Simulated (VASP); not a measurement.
BaF2:

```xyz
3
Lattice="0.0000 3.1000 3.1000 3.1000 0.0000 3.1000 3.1000 3.1000 0.0000" Properties=species:S:1:pos:R:3 pbc="T T T"
Ba    0.0000    0.0000    0.0000
F     1.5500    1.5500    1.5500
F     4.6501    4.6501    4.6501
```

| Item | Value |
| --- | --- |
| Program | VASP 6.6.1 |
| Task | relaxation of cell and atoms |
| Functional | PBE |
| Potentials or basis | VASP PAW PBE potentials, release 64 (Ba_sv, F_h) |
| Cutoff | 1350 eV |
| k mesh | 6 × 6 × 6 |
| Occupations | gaussian, width 0.02 eV |
| Spin | no spin polarisation |

At the start: pressure 2.2 GPa; volume 19.86 Å³/atom.

Where does the relaxation end?

Over 3 steps the energy falls by 5.1 meV/atom and the volume is 20.61 Å³/atom (+3.8 %); space group Fm-3m (No. 225, to 0.1 Å) before and after.

The path:
```csv
step,energy change (eV),largest force (eV/Å),pressure (GPa),volume (Å³)
1,0.0000,0.0000,2.23,59.58
2,-0.0152,0.0000,-0.15,62.00
3,-0.0152,0.0000,0.00,61.84
```

Final structure:
```cif
data_structure
_symmetry_space_group_name_H-M 'P 1'
_symmetry_Int_Tables_number 1
_cell_length_a 4.4386
_cell_length_b 4.4386
_cell_length_c 4.4386
_cell_angle_alpha 60.000
_cell_angle_beta 60.000
_cell_angle_gamma 60.000
_cell_volume 61.84
loop_
_atom_site_label
_atom_site_type_symbol
_atom_site_fract_x
_atom_site_fract_y
_atom_site_fract_z
_atom_site_occupancy
Ba1 Ba 0.00000 0.00000 0.00000 1
F1 F 0.25000 0.25000 0.25000 1
F2 F 0.75000 0.75000 0.75000 1
```

Timing: the PBE cell relaxation behind this (3 atoms in its input) took 6.1 min (wall time) on one MPI rank of AMD EPYC 7571. Command: `mpirun -np 1 vasp_std > vasp.out`. The host was shared with other jobs, which can slow a run.
